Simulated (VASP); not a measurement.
Write the native input for VASP 6.6.1 that does the following.

```
Task                   : relaxation of cell and atoms
Functional             : PBE
Potentials or basis    : VASP PAW PBE potentials, release 64 (Ta_pv, O)
Cutoff                 : 600 eV
k mesh                 : 12 × 12 × 12
Occupations            : gaussian, width 0.1 eV
Spin                   : no spin polarisation
Dipole correction      : no
Further INCAR settings : ALGO = Normal; EDIFF = 1e-06; IBRION = 2; EDIFFG = -0.01; NSW = 100; ISIF = 3
```

The structure of TaO5 lies in POSCAR:

```
TaO5
1.0
    0.0000000000      2.9075898660      2.9075898660
    2.9075898660      0.0000000000      2.9075898660
    2.9075898660      2.9075898660      0.0000000000
Ta O
1 5
Direct
    0.5000000000      0.5000000000      0.5000000000
    0.1263519886      0.1263519886      0.6209440341
    0.1263519886      0.6209440341      0.1263519886
    0.7500000000      0.7500000000      0.7500000000
    0.1263519886      0.1263519886      0.1263519886
    0.6209440341      0.1263519886      0.1263519886
```

The cell was generated, and may not be a known phase.

These files were run (other wordings do the same):

INCAR

```
SYSTEM = TaO5
ALGO = Normal ; EDIFF = 1E-6
EDIFFG = -0.01 ; ENCUT = 600
GGA = PE ; IBRION = 2
ISIF = 3 ; ISMEAR = 0
LASPH = .True. ; LCHARG = .False.
LREAL = .False. ; LWAVE = .False.
NELM = 100 ; NSW = 100
PREC = Accurate ; SIGMA = 0.1
```

KPOINTS

```
k-points
0
Gamma
  12 12 12
  0 0 0
```

Potentials or basis: VASP PAW PBE potentials, release 64 (Ta_pv, O).

Run with:

```sh
$ cat potpaw_PBE.64/Ta_pv/POTCAR potpaw_PBE.64/O/POTCAR > POTCAR
$ mpirun -np 1 vasp_std > vasp.out
```

It gave:

The relaxed volume is 8.18 Å³/atom. The relaxed cell is a = 4.110 Å, b = 4.110 Å, c = 4.110 Å, α = 60.00°, β = 60.00°, γ = 60.00° and the space group after relaxing (to 0.1 Å) is F-43m (No. 216). The energy gained by relaxing is 0.0 meV/atom. The ionic steps are 3 and the pressure after relaxing is 0.0 GPa. The band gap on the k mesh is zero (an odd number of electrons rules out a gap without spin polarisation).

Caveat: spin-orbit coupling is left out, which moves the levels of the heavy elements; an odd number of electrons without spin polarisation forces a metal; a magnetic or distorted state may lie lower.

Run time: 4 min on 1 thread of Intel Xeon 8481C, with other jobs on the host, peak memory 0.27 GiB.
